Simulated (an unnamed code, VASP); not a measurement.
## Ge: VASP beside the unnamed code

Contents of INCAR:

```
ALGO = Normal
EDIFF = 1E-7
EDIFFG = -0.04
ENCUT = 500
GGA = PE
GGA_COMPAT = False
IBRION = 2
ISIF = 3
ISMEAR = 0
LASPH = True
LCHARG = False
LREAL = False
LWAVE = False
NELM = 120
NELMIN = 4
NSW = 90
PREC = Accurate
SIGMA = 0.1
```

KPOINTS

```
k-points
0
Gamma
  6 6 6
```

The input POSCAR:

```
Ge
1.0
   -2.4000000000      2.4000000000      2.4000000000
    2.4000000000     -2.4000000000      2.4000000000
    2.4000000000      2.4000000000     -2.4000000000
Ge
3
Direct
    0.5000000000      0.0000000000      0.5000000000
    0.5000000000      0.5000000000      0.0000000000
    0.0000000000      0.5000000000      0.5000000000
```

Input for the unnamed code:

```yaml
crystal:
  lattice:
    - [-2.4, 2.4, 2.4]
    - [2.4, -2.4, 2.4]
    - [2.4, 2.4, -2.4]
  atoms:
    - { symbol: Ge, position: [0.5, 0.0, 0.5] }
    - { symbol: Ge, position: [0.5, 0.5, 0.0] }
    - { symbol: Ge, position: [0.0, 0.5, 0.5] }
basis:
  ecutwfc: 420
kpoints:
  mp_grid: { grid: [6, 6, 6] }
hamiltonian:
  xc: pbe
scf:
  occupations: { method: gaussian, width: 0.1 }
  lower_state_search: "off"
output:
  forces: true
  stress: true
  eigenvalues: true
relax:
  adjacent_minimum: "off"
  f_tol: 0.04
  max_steps: 70
  cell: { stress_tol: 0.4 }
```

Alike in both runs: task relaxation of cell and atoms; functional PBE; k mesh 6 × 6 × 6; occupations gaussian, width 0.1 eV; no spin polarisation.

```csv
,VASP,unnamed code
version,VASP 6.6.1,unnamed code
potentials or method,"VASP PAW PBE potentials, release 64 (Ge_d), cutoff 500 eV","scalar-relativistic, plane waves, PAW"
valence electrons in the cell,42,42
```

|  | VASP | unnamed code | unnamed code less VASP |
| --- | --- | --- | --- |
| gap on the k mesh at the Fermi level, each at its own relaxed structure (eV) | none | none | - |
| relaxed volume (Å³/atom) | 23.54 | 23.74 | +0.208 |
| relaxed length of the cell vector where the two differ most (Å) | 4.510 | 4.523 | +0.0132 |

A gap of «none» marks a metal or a gap that the smearing closes.

Noted on VASP's run: the volume moved by over 15 %.

Time and hardware:

- unnamed code: 10 s of wall time on 1 thread of an Arm Neoverse V2, started by `dft run input.yaml --threads 1 --pin off --max-ram 2048MiB --backend cpu --events-out ev --progress --plain --runs-dir out`.

Each run was timed once on a shared host, so it is rough. The unnamed code's time covers its whole relaxation, of 7 steps. The unnamed code was a development build. These times show the scale of the cost.
